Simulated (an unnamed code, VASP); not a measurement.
# W in VASP and in the unnamed code

INCAR

```
PREC = Accurate ; ENCUT = 600
EDIFF = 1E-7 ; ISMEAR = -1
SIGMA = 0.1 ; LREAL = F
LASPH = T ; NELM = 60
ALGO = Normal ; ISIF = 3
LWAVE = F ; LCHARG = F
IBRION = 2 ; NSW = 80
EDIFFG = -0.01
```

The input KPOINTS:

```
regular mesh
0
Gamma
  12 12 12
```

Contents of POSCAR:

```
W
1.0
    2.5770789429      0.0000000000      0.0000000000
    0.0000000000      2.5770789429      0.0000000000
    0.0000000000      0.0000000000      2.5770789429
W
1
Direct
    0.0000000000      0.0000000000      0.0000000000
```

Input for the unnamed code:

```yaml
crystal:
  lattice:
    - [2.5770789429, 0.0, 0.0]
    - [0.0, 2.5770789429, 0.0]
    - [0.0, 0.0, 2.5770789429]
  atoms:
    - { symbol: W, position: [0.0, 0.0, 0.0] }
hamiltonian:
  xc: lda
  pseudopotentials:
    kind: paw
    paw:
      W: "pseudopotentials/W.paw"
basis:
  ecutwfc: 420
  fft_grid_basis: typed
kpoints:
  mp_grid: { grid: [12, 12, 12], shift: [0, 0, 0] }
magnetization:
  spin_polarized: false
scf:
  occupations: { method: fermi_dirac, width: 0.1 }
relax:
  max_steps: 60
  f_tol: 0.01
  cell: {}
```

Alike in both runs: task relaxation of cell and atoms; functional LDA; k mesh 12 × 12 × 12; occupations fermi-dirac, width 0.1 eV; no spin polarisation.

```csv
,VASP,unnamed code
version,VASP 6.6.1,unnamed code
potentials or method,"VASP PAW LDA potentials, release 64 (W_sv), cutoff 600 eV","plane waves (420 eV) with PAW, scalar-relativistic"
valence electrons in the cell,14,14
```

|  | VASP | unnamed code | unnamed code less VASP |
| --- | --- | --- | --- |
| relaxed volume (Å³/atom) | 17.55 | 17.43 | -0.119 |
| relaxed cell length with the largest relative difference (Å) | 2.599 | 2.593 | -0.0059 |

LDA's correlation is that of Perdew and Zunger in VASP and of Perdew and Wang (1992) in the unnamed code.

Spin-orbit coupling is off throughout.

How long it took:

|  | VASP | unnamed code |
| --- | --- | --- |
| wall time | not given | 1.5 s |
| run on | 1 core | 2 threads |
| processor | Intel Xeon 6975P-C (Granite Rapids) | Intel Xeon Platinum 8559C (Emerald Rapids) |
| launch command | `mpirun -np 1 vasp_std > vasp.out` | not recorded |

Each time is that of a single run on a shared host, so it is rough. The unnamed code's time covers its whole relaxation, of 5 steps. The unnamed code was a development build.
